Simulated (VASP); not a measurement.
Set up this calculation in VASP 6.6.1, as the native input.

```
Task                   : single point
Functional             : PBE
Potentials or basis    : VASP PAW PBE potentials, release 64 (Ba_sv, Zr_sv, O)
Cutoff                 : 520 eV
k mesh                 : 6 × 6 × 6
Occupations            : fermi-dirac, width 0.02 eV
Spin                   : no spin polarisation
Dipole correction      : no
Further INCAR settings : ALGO = Normal; EDIFF = 1e-06; NBANDS = 28
```

The structure of BaZrO3 lies in POSCAR:

```
BaZrO3
1.0
    4.2053517891     -0.0576133195      0.0000000000
   -0.0576133195      4.2053517891      0.0000000000
    0.0000000000      0.0000000000      4.2053517891
Ba Zr O
1 1 3
Direct
    0.0000000000      0.0000000000      0.0000000000
    0.5000000000      0.5000000000      0.5000000000
    0.0000000000      0.5000000000      0.5000000000
    0.5000000000      0.0000000000      0.5000000000
    0.5000000000      0.5000000000      0.0000000000
```

This cell differs from its parent crystal: shear xy strain -2.7%.

These files were run (other wordings do the same):

INCAR

```
SYSTEM = BaZrO3
PREC = Accurate
ENCUT = 520
EDIFF = 1E-6
ISMEAR = -1
SIGMA = 0.02
LREAL = .False.
LASPH = .True.
NELM = 80
ALGO = Normal
ISIF = 2
LWAVE = .False.
LCHARG = .False.
GGA = PE
NBANDS = 28
```

KPOINTS

```
regular mesh
0
Gamma
  6 6 6
  0 0 0
```

Potentials or basis: VASP PAW PBE potentials, release 64 (Ba_sv, Zr_sv, O).

The run is started by

```bash
$ cat potpaw_PBE.64/Ba_sv/POTCAR potpaw_PBE.64/Zr_sv/POTCAR potpaw_PBE.64/O/POTCAR > POTCAR
$ mpirun -np 1 vasp_std > vasp.out
```

Results of the run:

```yaml
Pressure: 3.5 GPa
Band_gap_on_the_k_mesh: 3.05 eV (least direct gap 3.25 eV)
```

Caveat: the cell differs from its parent crystal (shear xy strain -2.7%); the cell stands under pressure; spin-orbit coupling is left out, which moves the levels of the heavy elements.

Wall time 45 s on 1 thread of Intel(R) Xeon(R) Platinum 8488C (Sapphire Rapids), with other jobs on the host, peak memory 0.25 GiB.
